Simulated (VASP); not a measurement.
# Hf (Im-3m) in VASP: notebook

The runs below take Hf through single point, relaxation of cell and atoms, with PBEsol.

Program: VASP 6.6.1. These are calculated values, not measurements. Logs are shortened: lines on timing, memory, paths and dates and some standing lists are left out, and cuts for length are marked.

### 1 The cell of the first run

The structure is cubic, space group Im-3m (No. 229). Conventional cell: a = 3.380 Å, b = 3.380 Å, c = 3.380 Å, α = 90.00°, β = 90.00°, γ = 90.00°. Within 3.9 Å of Hf (site symmetry m-3m) lie 14 Hf at 2.93 to 3.38 Å.

This isn't the form of Hf at room conditions, which is hcp.

### 2 Single point, PBEsol

Input file INCAR:

```
  PREC = Accurate
  ENCUT = 500
  EDIFF = 1E-6
  ISMEAR = 0
  SIGMA = 0.1
  LREAL = F
  LASPH = T
  NELM = 120
  ALGO = Normal
  ISIF = 2
  LWAVE = F
  LCHARG = T
  GGA = PS
  LELF = T
  LVHAR = T
  NBANDS = 11
  GGA_COMPAT = F
```

Input file KPOINTS:

```
Automatic mesh
0
Gamma
  18 18 18
```

Input file POSCAR:

```
Hf
1.0
   -1.6900907297      1.6900907297      1.6900907297
    1.6900907297     -1.6900907297      1.6900907297
    1.6900907297      1.6900907297     -1.6900907297
Hf
1
Direct
    0.0000000000      0.0000000000      0.0000000000
```

Potentials or basis: VASP PAW PBE potentials, release 64 (Hf_pv).

Started as:

```console
$ cat potpaw_PBE.64/Hf_pv/POTCAR > POTCAR
$ mpirun -np 1 vasp_std > vasp.out
```

OUTCAR:

```text
PREC = Accurate
   ENCUT = 500
   EDIFF = 1E-6
   ISMEAR = 0
   LREAL = F
   LASPH = T
   NELM = 120
   ISIF = 2
   GGA = PS

 ion  position               nearest neighbor table
   1  0.000  0.000  0.000-

  LATTYP: Found a body centered cubic cell.
 ALAT       =     3.3801814594

  Lattice vectors:

 A1 = (  -1.6900907297,   1.6900907297,   1.6900907297)
 A2 = (   1.6900907297,  -1.6900907297,   1.6900907297)
 A3 = (   1.6900907297,   1.6900907297,  -1.6900907297)

Analysis of symmetry for initial positions (statically):
=====================================================================
 Subroutine PRICEL returns:
 Original cell was already a primitive cell.

 Routine SETGRP: Setting up the symmetry group for a
 body centered cubic supercell.

 Subroutine GETGRP returns: Found 48 space group operations
 (whereof 48 operations were pure point group operations)
 out of a pool of 48 trial point group operations.

The static configuration has the point symmetry O_h .

Analysis of symmetry for dynamics (positions and initial velocities):
=====================================================================
 Subroutine PRICEL returns:
 Original cell was already a primitive cell.

 Routine SETGRP: Setting up the symmetry group for a
 body centered cubic supercell.

 Subroutine GETGRP returns: Found 48 space group operations
 (whereof 48 operations were pure point group operations)
 out of a pool of 48 trial point group operations.

The dynamic configuration has the point symmetry O_h .

 Subroutine INISYM returns: Found 48 space group operations
 (whereof 48 operations are pure point group operations),
 and found     1 'primitive' translations

----------------------------------------------------------------------------------------

                                     Primitive cell

  volume of cell :      19.3103

  direct lattice vectors                    reciprocal lattice vectors
    -1.690090730  1.690090730  1.690090730     0.000000000  0.295842106  0.295842106
     1.690090730 -1.690090730  1.690090730     0.295842106  0.000000000  0.295842106
     1.690090730  1.690090730 -1.690090730     0.295842106  0.295842106  0.000000000

  length of vectors
     2.927323013  2.927323013  2.927323013     0.418383918  0.418383918  0.418383918

  position of ions in fractional coordinates (direct lattice)
     0.000000000  0.000000000  0.000000000

  ion indices of the primitive-cell ions
   primitive index   ion index
                 1           1

----------------------------------------------------------------------------------------

 KPOINTS: Automatic mesh

Automatic generation of k-mesh.
 Grid dimensions read from file:
 generate k-points for:   18   18   18

 Generating k-lattice:

  Cartesian coordinates                     Fractional coordinates (reciprocal lattice)
     0.000000000  0.016435673  0.016435673     0.055555556  0.000000000  0.000000000
     0.016435673  0.000000000  0.016435673     0.000000000  0.055555556  0.000000000
     0.016435673  0.016435673  0.000000000     0.000000000  0.000000000  0.055555556

  Length of vectors
     0.023243551  0.023243551  0.023243551

  Shift w.r.t. Gamma in fractional coordinates (k-lattice)
     0.000000000  0.000000000  0.000000000

 Subroutine IBZKPT returns following result:
 ===========================================

 Found    195 irreducible k-points:

 Following reciprocal coordinates:
            Coordinates               Weight
  0.000000  0.000000  0.000000      1.000000
  0.055556  0.000000  0.000000     12.000000
  0.111111  0.000000  0.000000     12.000000
  0.166667  0.000000  0.000000     12.000000
  0.222222  0.000000  0.000000     12.000000
  0.277778  0.000000  0.000000     12.000000
[... 16 lines left out ...]
  0.333333  0.111111  0.000000     48.000000
  0.388889  0.111111  0.000000     48.000000
 [... further k-points ...]
   k-points           NKPTS =    195   k-points in BZ     NKDIM =    195   number of bands    NBANDS=     11
   number of dos      NEDOS =    301   number of ions     NIONS =      1
   total plane-waves  NPLWV =  13824
   dimension x,y,z NGX =    24 NGY =   24 NGZ =   24
   dimension x,y,z NGXF=    48 NGYF=   48 NGZF=   48
   ions per type =               1
   NGX,Y,Z   is equivalent  to a cutoff of  13.63, 13.63, 13.63 a.u.
   NGXF,Y,Z  is equivalent  to a cutoff of  27.26, 27.26, 27.26 a.u.
 SYSTEM =  unknown system
   PREC   = accura    normal or accurate (medium, high low for compatibility)
   ISTART =      0    job   : 0-new  1-cont  2-samecut
   ICHARG =      2    charge: 1-file 2-atom 10-const
   ISPIN  =      1    spin polarized calculation?
   LNONCOLLINEAR =      F non collinear calculations
   LSORBIT =      F    spin-orbit coupling
   LASPH  =      T    aspherical Exc in radial PAW
   ENCUT  =  500.0 eV  36.75 Ry    6.06 a.u.   5.34  5.34  5.34*2*pi/ulx,y,z
   NELM   =    120;   NELMIN=  2; NELMDL= -5     # of ELM steps
   EDIFF  = 0.1E-05   stopping-criterion for ELM
   LREAL  =      F    real-space projection
   EDIFFG = 0.1E-04   stopping-criterion for IOM
   NSW    =      0    number of steps for IOM
   IBRION =     -1    ionic relax: 0-MD 1-quasi-New 2-CG
   NFREE  =      0    steps in history (QN), initial steepest desc. (CG)
   ISIF   =      2    stress and relaxation
   ISYM   =      2    0-nonsym 1-usesym 2-fastsym
   POTIM  = 0.5000    time-step for ionic-motion
   TEBEG  =    0.0;   TEEND  =   0.0 temperature during run
   PSTRESS=    0.0 pullay stress
   NELECT =      10.0000    total number of electrons
   NUPDOWN=      -1.0000    fix difference up-down
   EMIN   =  10.00;   EMAX   =-10.00  energy-range for DOS
   EFERMI =   0.00;   METHOD = LEGACY
   ISMEAR =     0;   SIGMA  =   0.10  broadening in eV -4-tet -1-fermi 0-gaus
   EFERMI_NEDOS =   21; number of points for ismear=-14 and -15
   IALGO  =     38    algorithm
   IMIX   =      4    mixing-type and parameters
     AMIX     =   0.40;   BMIX     =  1.00
     AMIX_MAG =   1.60;   BMIX_MAG =  1.00
  volume/ion in A,a.u.               =      19.31       130.31
  Fermi-wavevector in a.u.,A,eV,Ry     =   1.314654  2.484336 23.515157  1.728315
  Thomas-Fermi vector in A             =   2.444892
   LORBIT       =      0    0 simple, 1 ext, 2 COOP (PROOUT), +10 PAW based schemes
   GGA     = PS    functional components
   LHFCALC =     F    Hartree Fock is set to
   AEXX    =    0.0000 exact exchange contribution
   IVDW    =     0    specifies the selected vdW correction
   LEPSILON=     F    determine dielectric tensor
   LRPA    =     F    only Hartree local field effects (RPA)
 non-spin polarized calculation
 Gauss-broadening in eV      SIGMA  =   0.10
  energy-cutoff  :      500.00
  volume of cell :       19.31
 maximum number of plane-waves:       500
 NGX is ok and might be reduce to    24

 number of electron      10.0000000 magnetization

 Free energy of the ion-electron system (eV)
  ---------------------------------------------------
  ext. energy  EPLUGINS =         0.00000000
  ---------------------------------------------------
  free energy    TOTEN  =       -10.27195559 eV

  energy without entropy =      -10.26327899  energy(sigma->0) =      -10.26761729

 E-fermi :   5.4194     XC(G=0): -12.0806

 val. band max:        5.3969602469   @ k =  -0.3889   0.3889   0.1111
 cond. band min:       5.4306236235   @ k =  -0.2778   0.2778   0.1667
 fundamental gap:      0.0336633766
 Fermi energy:         5.4193893942

 k-point     1 :       0.0000    0.0000    0.0000
  band No.  band energies     occupation
      1     -23.7535      2.00000
      2     -23.7535      2.00000
      3     -23.7535      2.00000
      4      -2.0478      2.00000
      5       7.0557      0.00000
      6       7.0557      0.00000
      7       7.0557      0.00000
      8      10.2984      0.00000
      9      10.2984      0.00000
     10      19.2254      0.00000
     11      19.4909      0.00000

 k-point     2 :       0.0556    0.0000    0.0000
  band No.  band energies     occupation
      1     -23.7980      2.00000
      2     -23.7667      2.00000
      3     -23.7539      2.00000
      4      -1.9097      2.00000
      5       6.9554      0.00000
      6       7.0200      0.00000
      7       7.1918      0.00000
      8      10.1224      0.00000
      9      10.2937      0.00000
     10      19.2253      0.00000
     11      19.6317      0.00000

 k-point     3 :       0.1111    0.0000    0.0000
  band No.  band energies     occupation
      1     -23.9244      2.00000
      2     -23.8045      2.00000
      3     -23.7549      2.00000
      4      -1.5103      2.00000
      5       6.6819      0.00000
      6       6.8733      0.00000
      7       7.5966      0.00000
      8       9.7755      0.00000
      9      10.2909      0.00000
     10      19.2246      0.00000
     11      19.9985      0.00000

 k-point     4 :       0.1667    0.0000    0.0000
  band No.  band energies     occupation
      1     -24.1131      2.00000
      2     -23.8619      2.00000
      3     -23.7564      2.00000
      4      -0.8954      2.00000
      5       6.2995      0.00000
      6       6.5570      0.00000
      7       8.2584      0.00000
      8       9.5713      0.00000
      9      10.3163      0.00000
     10      19.2230      0.00000
     11      20.3784      0.00000
[... 239 lines left out ...]
 k-point    22 :       0.2778    0.1111   -0.0000
  band No.  band energies     occupation
      1     -24.7724      2.00000
      2     -24.1012      2.00000
      3     -23.8183      2.00000
      4       1.5516      2.00000
      5       5.0913      2.00000
      6       5.6039      0.00907
      7       9.7161      0.00000
      8      11.1468      0.00000
      9      12.0203      0.00000
     10      18.6583      0.00000
     11      19.2313      0.00000

 k-point    23 :       0.3333    0.1111    0.0000
  band No.  band energies     occupation
      1     -24.9121      2.00000
      2     -24.1684      2.00000
      3     -23.8215      2.00000
      4       1.8711      2.00000
      5       4.8808      2.00000
      6       5.9446      0.00000
      7       9.9824      0.00000
      8      11.2780      0.00000
      9      13.2849      0.00000
     10      17.8679      0.00000
     11      18.9010      0.00000

 k-point    24 :       0.3889    0.1111    0.0000
  band No.  band energies     occupation
      1     -25.0015      2.00000
      2     -24.2122      2.00000
      3     -23.8235      2.00000
      4       1.9675      2.00000
      5       4.7488      2.00000
      6       6.4479      0.00000
      7      10.0423      0.00000
      8      11.4651      0.00000
      9      14.3699      0.00000
     10      17.2760      0.00000
     11      17.9673      0.00000

 [... further k-points ...]

------------------------ aborting loop because EDIFF is reached ----------------------------------------

  FORCE on cell =-STRESS in cart. coord.  units (eV):
  Direction    XX          YY          ZZ          XY          YZ          ZX
  --------------------------------------------------------------------------------------
  -------------------------------------------------------------------------------------
  Total        1.4180426      1.4180426      1.4180426     -0.0000000     -0.0000000      0.0000000
  in kB      117.6548408    117.6548408    117.6548408     -0.0000000     -0.0000000      0.0000000
  external PRESSURE =     117.6548408 kB  Pullay stress =       0.0000000 kB

 VOLUME and BASIS-vectors are now :
 -----------------------------------------------------------------------------
  energy-cutoff  :      500.00
  volume of cell :       19.31
      direct lattice vectors                 reciprocal lattice vectors
    -1.690090730  1.690090730  1.690090730     0.000000000  0.295842106  0.295842106
     1.690090730 -1.690090730  1.690090730     0.295842106  0.000000000  0.295842106
     1.690090730  1.690090730 -1.690090730     0.295842106  0.295842106  0.000000000

 POSITION                                       TOTAL-FORCE (eV/Angst)
 -----------------------------------------------------------------------------------
      0.00000      0.00000      0.00000         0.000000      0.000000      0.000000
 -----------------------------------------------------------------------------------
    total drift:                                0.000000      0.000000      0.000000

  FREE ENERGIE OF THE ION-ELECTRON SYSTEM (eV)
  ---------------------------------------------------
  free  energy   TOTEN  =       -10.2719555867 eV

  energy  without entropy=      -10.2632789927  energy(sigma->0) =      -10.26761729
```

Run time: 19 s. Hardware: 1 thread of Intel Xeon 8481C, shared host; peak memory 0.17 GiB.

What came out:

| Item | Value |
| --- | --- |
| Free energy | -10.2720 eV |
| Pressure | 11.8 GPa |
| Band gap on the k mesh | zero (bands 5 and 6 overlap by 2.42 eV) |

Caveat: the cell stands under pressure; the PAW data sets were made with another functional, which shifts forces and pressure a little; spin-orbit coupling is left out, which moves the levels of the heavy elements.

### 3 Relaxation of cell and atoms, PBEsol, target pressure 100 GPa, at which the enthalpy is minimised

This run uses another cell than the first one, of 13.64 Å³/atom.

Input file INCAR:

```
SYSTEM = Hf
PREC = Accurate
ENCUT = 500
EDIFF = 1E-7
ISMEAR = 0
SIGMA = 0.1
LREAL = .False.
LASPH = .True.
NELM = 120
ALGO = Normal
ISIF = 3
LWAVE = .False.
LCHARG = .False.
GGA = PS
IBRION = 2
NSW = 70
EDIFFG = -0.004
PSTRESS = 1000.0
GGA_COMPAT = .False.
NELMIN = 4
```

Input file KPOINTS:

```
regular mesh
0
Gamma
  18 18 18
  0 0 0
```

Input file POSCAR:

```
Hf
1.0
   -1.5053077898      1.5053077898      1.5053077898
    1.5053077898     -1.5053077898      1.5053077898
    1.5053077898      1.5053077898     -1.5053077898
Hf
1
Direct
    0.0000000000      0.0000000000      0.0000000000
```

Potentials or basis: VASP PAW PBE potentials, release 64 (Hf_pv).

Started as:

```console
$ cat potpaw_PBE.64/Hf_pv/POTCAR > POTCAR
$ mpirun -np 1 vasp_std > vasp.out
```

Run time: 33 s. Hardware: 1 thread of Intel Xeon 8481C, shared host; peak memory 0.15 GiB.

Results (log left out):

* Free energy: -8.6500 eV
* Relaxed volume: 13.62 Å³/atom
* Relaxed cell: a = 2.606 Å, b = 2.606 Å, c = 2.606 Å, α = 109.47°, β = 109.47°, γ = 109.47°
* Space group after relaxing (to 0.1 Å): Im-3m (No. 229)
* Energy change on relaxing (the run minimises the enthalpy): +16.6 meV/atom
* Ionic steps: 3
* Pressure after relaxing: 100.0 GPa
* Band gap on the k mesh: zero (bands 5 and 6 overlap by 2.95 eV)

The path:
| step | energy change (eV) | largest force (eV/Å) | pressure (GPa) | volume (Å³) |
| --- | --- | --- | --- | --- |
| 1 | 0.0000 | 0.0000 | 99.25 | 13.64 |
| 2 | 0.0796 | 0.0000 | 102.88 | 13.52 |
| 3 | 0.0166 | 0.0000 | 100.00 | 13.62 |

Final structure:
```
CELL_PARAMETERS angstrom
-1.50433 1.50433 1.50433
1.50433 -1.50433 1.50433
1.50433 1.50433 -1.50433
ATOMIC_POSITIONS crystal
Hf 0.00000 0.00000 0.00000
```

Levels at points of the mesh, in eV from the Fermi level:
| k point | band 1 | band 2 | band 3 | band 4 | band 5 | band 6 | band 7 | band 8 | band 9 |
| --- | --- | --- | --- | --- | --- | --- | --- | --- | --- |
| (0.00, 0.00, 0.00) | -27.84 | -27.84 | -27.84 | -8.10 | 1.63 | 1.63 | 1.63 | 6.11 | 6.11 |
| (0.50, 0.00, 0.00) | -31.46 | -28.93 | -27.91 | -5.37 | -1.94 | 4.73 | 6.52 | 8.07 | 13.09 |
| (0.50, 0.50, 0.50) | -30.22 | -30.22 | -30.22 | -5.59 | -5.59 | 11.28 | 11.28 | 11.28 | 12.82 |

Caveat: the cell is relaxed towards a set pressure, so the run minimises the enthalpy, not the energy; the PAW data sets were made with another functional, which shifts forces and pressure a little; spin-orbit coupling is left out, which moves the levels of the heavy elements.

The gap in the log of VASP goes by the Fermi energy; the results here count the filled bands.